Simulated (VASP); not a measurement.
Here is a VASP 6.6.1 calculation.

File INCAR:

```
SYSTEM = Cs3Hg
ALGO = Normal
EDIFF = 1E-6
ENCUT = 500
GGA = CA
GGA_COMPAT = .False.
ISIF = 2
ISMEAR = -1
LASPH = .True.
LCHARG = .True.
LELF = .True.
LREAL = .False.
LVHAR = .True.
LWAVE = .False.
NBANDS = 28
NELM = 120
PREC = Accurate
SIGMA = 0.05
```

Contents of KPOINTS:

```
k-points
0
Gamma
  4 4 4
  0 0 0
```

File POSCAR:

```
Cs3Hg
1.0
    6.0737514397      0.0000000000      0.0000000000
    0.0000000000      6.0737514397      0.0000000000
    0.0000000000      0.0000000000      6.0737514397
Hg Cs
1 3
Direct
    0.0000000000      0.0000000000      0.0000000000
    0.0000000000      0.5000000000      0.5000000000
    0.5000000000      0.0000000000      0.5000000000
    0.5000000000      0.5000000000      0.0000000000
```

Potentials or basis: VASP PAW LDA potentials, release 64 (Hg, Cs_sv).

Launch:

```sh
$ cat potpaw_LDA.64/Hg/POTCAR potpaw_LDA.64/Cs_sv/POTCAR > POTCAR
$ mpirun -np 1 vasp_std > vasp.out
```

(1) Predict the pressure.

(2) What does it give for the band gap on the k mesh?

Answers

(1) -0.1 GPa.

(2) zero (an odd number of electrons rules out a gap without spin polarisation).

Caveat: spin-orbit coupling is left out, which moves the levels of the heavy elements.

Time and hardware: the LDA single point behind this (4 atoms in its input) took 56 s of wall time on one MPI rank of Intel Xeon 8481C. The host was shared, so the time is rough.
